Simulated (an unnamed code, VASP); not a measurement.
## Si2WC3: VASP beside the unnamed code

```
CELL_PARAMETERS angstrom
2.92853 0.00000 0.00000
0.00000 2.92853 0.00000
0.00000 0.00000 7.55994
ATOMIC_POSITIONS crystal
Si 0.50000 0.50000 0.34330
Si 0.50000 0.50000 0.65670
W 0.50000 0.50000 0.00000
C 0.00000 0.00000 0.89799
C 0.00000 0.00000 0.10201
C 0.00000 0.00000 0.50000
```

Change from the starting cell: species swapped into the Li3Tl2Cd type (P4/mmm, No. 123).

Alike in both runs: functional PBE; k mesh 5 × 5 × 2; occupations gaussian, width 0.2 eV; no spin polarisation.

The unnamed code relaxed the structure, and its values are those at the end. VASP's run is a single point on that final structure, the one shown.

|  | VASP | unnamed code |
| --- | --- | --- |
| version | VASP 6.6.1 | unnamed code |
| potentials or method | VASP PAW PBE potentials, release 64 (Si, W_sv, C_h) | scalar-relativistic, plane waves, PAW |
| plane-wave cutoff (eV) | 1300 | 420 |
| valence electrons in the cell | 34 | 34 |

```csv
,VASP,unnamed code,unnamed code less VASP
gap on the k mesh at the Fermi level (eV),none,none,-
pressure (GPa),0.4,0.0,-0.39
rms of the force components (eV/Å),0.033,0.019,-0.0137
```

A gap of «none» marks a metal or a gap that the smearing closes.

The k mesh is coarse, so the values compare programs but aren't converged. Neither program's run includes spin-orbit coupling.

Time and hardware:

|  | VASP | unnamed code |
| --- | --- | --- |
| wall time | not given | 53 s |
| run on | 1 core | 1 thread |
| processor | AMD EPYC 7R43 (Zen 3) | AMD EPYC (Zen 3) |
| launch command | `mpirun -np 1 vasp_std > vasp.out` | `dft run input.yaml --threads 1 --pin off --max-ram 2560MiB --backend cpu --events-out ev --progress --plain --runs-dir out` |

Each run was timed once on a shared host, so it is rough. The unnamed code's time covers its whole relaxation, of 13 steps. The unnamed code was a development build.
